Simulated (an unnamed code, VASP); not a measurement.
## One calculation of Co, two programs

```
CELL_PARAMETERS angstrom
2.49304 0.00000 0.00000
-1.24652 2.15904 0.00000
0.00000 0.00000 21.01010
ATOMIC_POSITIONS crystal
Co 0.83333 0.16667 0.26178
Co 0.16667 0.83333 0.35495
Co 0.83333 0.16667 0.45253
Co 0.16667 0.83333 0.54747
Co 0.83333 0.16667 0.64505
Co 0.16667 0.83333 0.73822
```

Alike in both runs: task single point; functional PBE; k mesh 15 × 15 × 1; occupations fermi-dirac, width 0.1 eV; collinear spin.

```csv
,VASP,unnamed code
version,VASP 6.6.1,unnamed code
potentials or method,"VASP PAW PBE potentials, release 64 (Co), cutoff 520 eV","all-electron LAPW, scalar-relativistic"
```

```tsv
	VASP	unnamed code	unnamed code less VASP
rms of the force components (eV/Å)	0.011	0.002	-0.0087
net moment per atom (μB)	1.65	1.66	+0.008
size of the moment on the site where the two differ most (μB)	1.73	1.78	+0.049
```

Site moments also hang on the region over which each program counts them. Atom by atom the forces differ by 0.009 eV/Å (rms over components). The unnamed code ran all-electron here, and VASP with PAW potentials. The unnamed code's warnings: vacuum density over bound.

How long it took:

|  | VASP | unnamed code |
| --- | --- | --- |
| wall time | not given | 120 s |
| run on | 1 core | 3 threads |
| processor | AMD EPYC 7R43 (Zen 3) | Intel Xeon Platinum 8488C (Sapphire Rapids) |
| launch command | `mpirun -np 1 vasp_std > vasp.out` | `dft run input.yaml --threads 3 --pin off --max-ram 9216MiB --backend cpu --events-out ev --progress --plain --runs-dir out` |

Each time is that of a single run on a host shared with other jobs, which can slow it. A run may also have computed things that aren't shown. The unnamed code was a development build. These times show the scale of the cost.
